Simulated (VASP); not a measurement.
# NbP in VASP: notebook, part 2 of 2

VASP 6.6.1. Earlier steps stand in the parts before.

### Step 4. Single point, PBEsol (uniaxial strain along a: -2.0 %)

INCAR reads:

```
SYSTEM = NbP
ALGO = Normal ; EDIFF = 1E-6
ENCUT = 520 ; GGA = PS
ISIF = 2 ; ISMEAR = 0
LASPH = .TRUE. ; LCHARG = .TRUE.
LELF = .TRUE. ; LREAL = .FALSE.
LVHAR = .TRUE. ; LWAVE = .FALSE.
NBANDS = 46 ; NELM = 80
PREC = Accurate ; SIGMA = 0.1
```

KPOINTS reads:

```
k-points
0
G
  10 10 4
  0 0 0
```

POSCAR reads:

```
NbP
1.0
    3.2538450361      0.0000000000      0.0000000000
    0.0000000000      3.3368512871      0.0000000000
    0.0000000000      0.0000000000     11.3468398328
Nb P
4 4
Direct
    0.5000000000      0.5000000000     -0.0002247525
    0.0000000000      0.5000000000      0.7502104193
    0.0000000000      0.0000000000      0.4997752475
    0.5000000000      0.0000000000      0.2502104193
    0.0000000000      0.0000000000      0.0823935214
    0.5000000000      0.0000000000      0.8328779619
    0.5000000000      0.5000000000      0.5823935214
    0.0000000000      0.5000000000      0.3328779619
```

Potentials or basis: VASP PAW PBE potentials, release 64 (Nb_sv, P).

On the command line:

```
> cat potpaw_PBE.64/Nb_sv/POTCAR potpaw_PBE.64/P/POTCAR > POTCAR
> mpirun -np 1 vasp_std > vasp.out
```

OUTCAR:

```text
SYSTEM = NbP
   EDIFF = 1E-6
   ENCUT = 520
   GGA = PS
   ISIF = 2
   ISMEAR = 0
   LASPH = .TRUE.
   LREAL = .FALSE.
   NELM = 80
   PREC = Accurate

 ion  position               nearest neighbor table
   1  0.500  0.500  1.000-   5 2.51   5 2.51   5 2.51   5 2.51   6 2.52   6 2.52
   2  0.000  0.500  0.750-   7 2.50   7 2.50   6 2.51   6 2.51   6 2.51   6 2.51
   3  0.000  0.000  0.500-   7 2.51   7 2.51   7 2.51   7 2.51   8 2.52   8 2.52
   4  0.500  0.000  0.250-   5 2.50   5 2.50   8 2.51   8 2.51   8 2.51   8 2.51
   5  0.000  0.000  0.082-   4 2.50   4 2.50   1 2.51   1 2.51   1 2.51   1 2.51
   6  0.500  0.000  0.833-   2 2.51   2 2.51   2 2.51   2 2.51   1 2.52   1 2.52
   7  0.500  0.500  0.582-   2 2.50   2 2.50   3 2.51   3 2.51   3 2.51   3 2.51
   8  0.000  0.500  0.333-   4 2.51   4 2.51   4 2.51   4 2.51   3 2.52   3 2.52

  LATTYP: Found a simple orthorhombic cell.
 ALAT       =     3.2538450361
 B/A-ratio  =     1.0255102041
 C/A-ratio  =     3.4872096572

  Lattice vectors:

 A1 = (   3.2538450361,   0.0000000000,   0.0000000000)
 A2 = (   0.0000000000,   3.3368512871,   0.0000000000)
 A3 = (   0.0000000000,   0.0000000000,  11.3468398328)

Analysis of symmetry for initial positions (statically):
=====================================================================
 Subroutine PRICEL returns following result:

  LATTYP: Found a body centered orthorhombic cell.
 ALAT       =     3.2538450361
 B/A-ratio  =     1.0255102041
 C/A-ratio  =     3.4872096572

  Lattice vectors:

 A1 = (  -1.6269225181,   1.6684256435,   5.6734199164)
 A2 = (   1.6269225180,  -1.6684256435,   5.6734199164)
 A3 = (   1.6269225181,   1.6684256436,  -5.6734199164)

   2 primitive cells build up your supercell.

 Routine SETGRP: Setting up the symmetry group for a
 simple orthorhombic supercell.

 Subroutine GETGRP returns: Found  4 space group operations
 (whereof  4 operations were pure point group operations)
 out of a pool of  8 trial point group operations.

The static configuration has the point symmetry C_2v.

Analysis of symmetry for dynamics (positions and initial velocities):
=====================================================================
 Subroutine PRICEL returns following result:

  LATTYP: Found a body centered orthorhombic cell.
 ALAT       =     3.2538450361
 B/A-ratio  =     1.0255102041
 C/A-ratio  =     3.4872096572

  Lattice vectors:

 A1 = (  -1.6269225181,   1.6684256435,   5.6734199164)
 A2 = (   1.6269225180,  -1.6684256435,   5.6734199164)
 A3 = (   1.6269225181,   1.6684256436,  -5.6734199164)

   2 primitive cells build up your supercell.

 Routine SETGRP: Setting up the symmetry group for a
 simple orthorhombic supercell.

 Subroutine GETGRP returns: Found  4 space group operations
 (whereof  4 operations were pure point group operations)
 out of a pool of  8 trial point group operations.

The dynamic configuration has the point symmetry C_2v.

 Subroutine INISYM returns: Found  4 space group operations
 (whereof  4 operations are pure point group operations),
 and found     2 'primitive' translations

----------------------------------------------------------------------------------------

[... 47 lines left out ...]
 ===========================================

 Found    108 irreducible k-points:

 Following reciprocal coordinates:
            Coordinates               Weight
  0.000000  0.000000  0.000000      1.000000
  0.100000  0.000000  0.000000      2.000000
  0.200000  0.000000  0.000000      2.000000
  0.300000  0.000000  0.000000      2.000000
  0.400000  0.000000  0.000000      2.000000
  0.500000  0.000000  0.000000      1.000000
[... 16 lines left out ...]
  0.400000  0.300000  0.000000      4.000000
  0.500000  0.300000  0.000000      2.000000
 [... further k-points ...]
   k-points           NKPTS =    108   k-points in BZ     NKDIM =    108   number of bands    NBANDS=     46
   number of dos      NEDOS =    301   number of ions     NIONS =      8
   total plane-waves  NPLWV =  56448
   dimension x,y,z NGX =    24 NGY =   28 NGZ =   84
   dimension x,y,z NGXF=    48 NGYF=   56 NGZF=  168
   ions per type =               4   4
   NGX,Y,Z   is equivalent  to a cutoff of  12.26, 13.95, 12.31 a.u.
   NGXF,Y,Z  is equivalent  to a cutoff of  24.52, 27.90, 24.61 a.u.
 SYSTEM =  NbP
   PREC   = accura    normal or accurate (medium, high low for compatibility)
   ISTART =      0    job   : 0-new  1-cont  2-samecut
   ICHARG =      2    charge: 1-file 2-atom 10-const
   ISPIN  =      1    spin polarized calculation?
   LNONCOLLINEAR =      F non collinear calculations
   LSORBIT =      F    spin-orbit coupling
   LASPH  =      T    aspherical Exc in radial PAW
   ENCUT  =  520.0 eV  38.22 Ry    6.18 a.u.   6.05  6.20 21.10*2*pi/ulx,y,z
   NELM   =     80;   NELMIN=  2; NELMDL= -5     # of ELM steps
   EDIFF  = 0.1E-05   stopping-criterion for ELM
   LREAL  =      F    real-space projection
   EDIFFG = 0.1E-04   stopping-criterion for IOM
   NSW    =      0    number of steps for IOM
   IBRION =     -1    ionic relax: 0-MD 1-quasi-New 2-CG
   NFREE  =      0    steps in history (QN), initial steepest desc. (CG)
   ISIF   =      2    stress and relaxation
   ISYM   =      2    0-nonsym 1-usesym 2-fastsym
   POTIM  = 0.5000    time-step for ionic-motion
   TEBEG  =    0.0;   TEEND  =   0.0 temperature during run
   PSTRESS=    0.0 pullay stress
   NELECT =      72.0000    total number of electrons
   NUPDOWN=      -1.0000    fix difference up-down
   EMIN   =  10.00;   EMAX   =-10.00  energy-range for DOS
   EFERMI =   0.00;   METHOD = LEGACY
   ISMEAR =     0;   SIGMA  =   0.10  broadening in eV -4-tet -1-fermi 0-gaus
   EFERMI_NEDOS =   21; number of points for ismear=-14 and -15
   IALGO  =     38    algorithm
   IMIX   =      4    mixing-type and parameters
     AMIX     =   0.40;   BMIX     =  1.00
     AMIX_MAG =   1.60;   BMIX_MAG =  1.00
  volume/ion in A,a.u.               =      15.40       103.92
  Fermi-wavevector in a.u.,A,eV,Ry     =   1.368725  2.586515 25.489255  1.873407
  Thomas-Fermi vector in A             =   2.494663
   LORBIT       =      0    0 simple, 1 ext, 2 COOP (PROOUT), +10 PAW based schemes
   GGA     = PS    functional components
   LHFCALC =     F    Hartree Fock is set to
   AEXX    =    0.0000 exact exchange contribution
   IVDW    =     0    specifies the selected vdW correction
   LEPSILON=     F    determine dielectric tensor
   LRPA    =     F    only Hartree local field effects (RPA)
 non-spin polarized calculation
 Gauss-broadening in eV      SIGMA  =   0.10
  energy-cutoff  :      520.00
  volume of cell :      123.20
 maximum number of plane-waves:      3352
   NGX = 13   NGY = 13   NGZ = 43

 number of electron      71.9999986 magnetization

 Free energy of the ion-electron system (eV)
  ---------------------------------------------------
  ext. energy  EPLUGINS =         0.00000000
  ---------------------------------------------------
  free energy    TOTEN  =       -75.62884532 eV

  energy without entropy =      -75.62213231  energy(sigma->0) =      -75.62548881

 E-fermi :  11.0493     XC(G=0): -12.3162

 val. band max:       11.0449479144   @ k =   0.5000   0.0000   0.5000
 cond. band min:      11.0611609325   @ k =   0.3000   0.0000   0.5000
 fundamental gap:      0.0162130181
 Fermi energy:        11.0492719522

 k-point     1 :       0.0000    0.0000    0.0000
  band No.  band energies     occupation
      1     -43.6618      2.00000
      2     -43.6499      2.00000
      3     -43.6194      2.00000
      4     -43.6073      2.00000
      5     -20.0170      2.00000
      6     -19.8093      2.00000
[... 1165 lines left out ...]
     45      15.2388      0.00000
     46      15.2457      0.00000

 [... further k-points ...]
[... 5 lines left out ...]
  --------------------------------------------------------------------------------------
  -------------------------------------------------------------------------------------
  Total        4.2246149      0.5681286      0.4152585      0.0000000      0.0000000      0.0000000
  in kB       54.9400515      7.3883697      5.4003320      0.0000000      0.0000000      0.0000000
  external PRESSURE =      22.5762511 kB  Pullay stress =       0.0000000 kB

 VOLUME and BASIS-vectors are now :
 -----------------------------------------------------------------------------
  energy-cutoff  :      520.00
  volume of cell :      123.20
      direct lattice vectors                 reciprocal lattice vectors
     3.253845036  0.000000000  0.000000000     0.307328711  0.000000000  0.000000000
     0.000000000  3.336851287  0.000000000     0.000000000  0.299683718  0.000000000
     0.000000000  0.000000000 11.346839833     0.000000000  0.000000000  0.088130265

 POSITION                                       TOTAL-FORCE (eV/Angst)
 -----------------------------------------------------------------------------------
      1.62692      1.66843     11.34429         0.000000      0.000000     -0.085700
      0.00000      1.66843      8.51252         0.000000     -0.000000      0.014226
      0.00000      0.00000      5.67087         0.000000      0.000000     -0.085700
      1.62692      0.00000      2.83910        -0.000000     -0.000000      0.014226
      0.00000      0.00000      0.93491         0.000000      0.000000     -0.005985
      1.62692      0.00000      9.45053         0.000000      0.000000      0.077459
      1.62692      1.66843      6.60833         0.000000     -0.000000     -0.005985
      0.00000      1.66843      3.77711         0.000000      0.000000      0.077459
 -----------------------------------------------------------------------------------
    total drift:                                0.000000      0.000000      0.000452

  FREE ENERGIE OF THE ION-ELECTRON SYSTEM (eV)
  ---------------------------------------------------
  free  energy   TOTEN  =       -75.6288453212 eV

  energy  without entropy=      -75.6221323081  energy(sigma->0) =      -75.62548881
```

Wall time 21 min (1 thread of Intel Xeon 8259CL, shared host); peak memory 0.53 GiB.

What came out:

* Free energy: -75.6288 eV
* Pressure: 2.3 GPa
* Largest force: 0.086 eV/Å
* Band gap on the k mesh: zero (bands 36 and 37 overlap by 0.17 eV)

Forces on the atoms (eV/Å):
```
Nb   0.000  0.000 -0.086
Nb   0.000  0.000  0.014
Nb   0.000  0.000 -0.086
Nb   0.000  0.000  0.014
P    0.000  0.000 -0.006
P    0.000  0.000  0.077
P    0.000  0.000 -0.006
P    0.000  0.000  0.077
```

Stress tensor (GPa, compression positive):
```
5.49 0.00 0.00
0.00 0.74 0.00
0.00 0.00 0.54
```

Levels at points of the mesh, in eV from the Fermi level:
```csv
k point,band 33,band 34,band 35,band 36,band 37,band 38,band 39,band 40
"(0.00, 0.00, 0.00)",-1.54,-1.14,-0.61,-0.21,0.91,1.28,1.30,1.72
"(0.50, 0.00, 0.00)",-1.57,-1.57,-0.13,-0.13,-0.02,-0.02,1.51,1.51
"(0.00, 0.50, 0.00)",-1.59,-1.59,-0.07,-0.07,0.05,0.05,1.67,1.67
"(0.50, 0.50, 0.00)",-0.44,-0.44,-0.40,-0.40,3.04,3.04,3.17,3.17
"(0.00, 0.00, 0.50)",-1.03,-1.03,-0.64,-0.64,1.02,1.02,1.59,1.59
"(0.50, 0.00, 0.50)",-1.64,-1.64,-0.08,-0.08,0.00,0.00,1.30,1.30
"(0.00, 0.50, 0.50)",-1.63,-1.63,-0.16,-0.16,0.17,0.17,1.48,1.48
"(0.50, 0.50, 0.50)",-0.42,-0.42,-0.37,-0.37,3.05,3.05,3.15,3.15
```

Caveat: the cell differs from its parent crystal (uniaxial strain along a: -2.0 %); the PAW data sets were made with another functional, which shifts forces and pressure a little.

### Step 5. Summary

| cell | gap on the mesh (eV) | pressure (GPa) | largest force (eV/Å) |
| --- | --- | --- | --- |
| a = 3.420, b = 3.420, c = 11.003 Å, 8 atoms, atomic positions A | 0.01 | -7.5 | - |
| a = 3.320, b = 3.320, c = 11.290 Å, 8 atoms, atomic positions B | none | -0.2 | 0.01 |
| a = 3.254, b = 3.337, c = 11.347 Å, 8 atoms, atomic positions C | none | 2.3 | 0.09 |

Alike in all rows: task single point; level PBEsol; potentials or basis VASP PAW PBE potentials, release 64 (Nb_sv, P); no spin polarisation; k mesh 10 × 10 × 4; cutoff (eV) 520; smearing gaussian 0.1 eV.

Caveats: the PAW data sets were made with another functional, which shifts forces and pressure a little; the stress differs along the axes, from -11 to -0 GPa (at least some runs); the smearing spreads over this small gap (at least some runs).

Absolute energies hang on the potentials; compare differences alone.

The gap in the log of VASP goes by the Fermi energy; the results here count the filled bands.